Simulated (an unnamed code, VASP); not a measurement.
# Two plane-wave programs on BSbH2

```xyz
4
Lattice="3.6570 0.0000 0.0000 -1.8285 3.1671 0.0000 0.0000 0.0000 32.0000" Properties=species:S:1:pos:R:3 pbc="T T T"
B     0.0000    2.1114   16.3189
Sb    1.8285    1.0557   15.6605
H     0.0000    2.1114   17.5254
H     1.8285    1.0557   13.9452
```

Change from the starting cell: biaxial strain -0.020, atoms relaxed.

Alike in both runs: functional PBE; dispersion D3(BJ); k mesh 9 × 9 × 1; occupations gaussian, width 0.02 eV; no spin polarisation.

The unnamed code relaxed the structure, and its values are those at the end. VASP's run is a single point on that final structure, the one shown.

|  | VASP | unnamed code |
| --- | --- | --- |
| version | VASP 6.6.1 | unnamed code |
| potentials or method | VASP PAW PBE potentials, release 64 (B, Sb, H), cutoff 420 eV | scalar-relativistic, plane waves, PAW |
| valence electrons in the cell | 10 | 20 |

```csv
,VASP,unnamed code,unnamed code less VASP
gap on the k mesh at the Fermi level (eV),2.76,2.77,+0.008
least direct gap on the mesh (eV),3.00,2.99,-0.008
rms of the force components (eV/Å),0.041,0.004,-0.0371
```

VASP's potentials hold 10 valence electrons a cell and the unnamed code's 20, so a difference there can come from the potentials and not from the codes. The unnamed code's warnings: stress scf threshold loose.

Neither program's run includes spin-orbit coupling.
